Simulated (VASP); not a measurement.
Crystal: BaHg.

```
Ba Hg
1.0
     4.17876    0.00000    0.00000
     0.00000    4.17876    0.00000
     0.00000    0.00000    4.17876
Ba Hg
1 1
Direct
  0.00000 0.00000 0.00000
  0.50000 0.50000 0.50000
```

```yaml
Program: VASP 6.6.1
Task: relaxation of cell and atoms
Functional: PBEsol
Potentials_or_basis: VASP PAW PBE potentials, release 64 (Ba_sv, Hg)
Cutoff: 600 eV
k_mesh: 12 × 12 × 12
Occupations: fermi-dirac, width 0.1 eV
Spin: no spin polarisation
```

At the start: pressure -1.3 GPa; volume 36.48 Å³/atom.

Question: Where does the relaxation end?

Answer: Over 3 steps the energy falls by 7.3 meV/atom and the volume is 34.71 Å³/atom (-4.9 %); space group Pm-3m (No. 221, to 0.1 Å) before and after.

Step by step:
```csv
step,energy change (eV),largest force (eV/Å),pressure (GPa),volume (Å³)
1,0.0000,0.0000,-1.26,72.97
2,-0.0142,0.0000,-0.23,69.99
3,-0.0147,0.0000,0.00,69.41
```

Final structure:
```cif
data_structure
_symmetry_space_group_name_H-M 'P 1'
_symmetry_Int_Tables_number 1
_cell_length_a 4.1097
_cell_length_b 4.1097
_cell_length_c 4.1097
_cell_angle_alpha 90.000
_cell_angle_beta 90.000
_cell_angle_gamma 90.000
_cell_volume 69.41
loop_
_atom_site_label
_atom_site_type_symbol
_atom_site_fract_x
_atom_site_fract_y
_atom_site_fract_z
_atom_site_occupancy
Ba1 Ba 0.00000 0.00000 0.00000 1
Hg1 Hg 0.50000 0.50000 0.50000 1
```

Caveat: the PAW data sets were made with another functional, which shifts forces and pressure a little.

The PBEsol cell relaxation behind this (2 atoms in its input) took 75 s (wall time) on one MPI rank of Intel Xeon 6975P-C (Granite Rapids). Command: `mpirun -np 1 vasp_std > vasp.out`. The host was shared, so the time is rough.
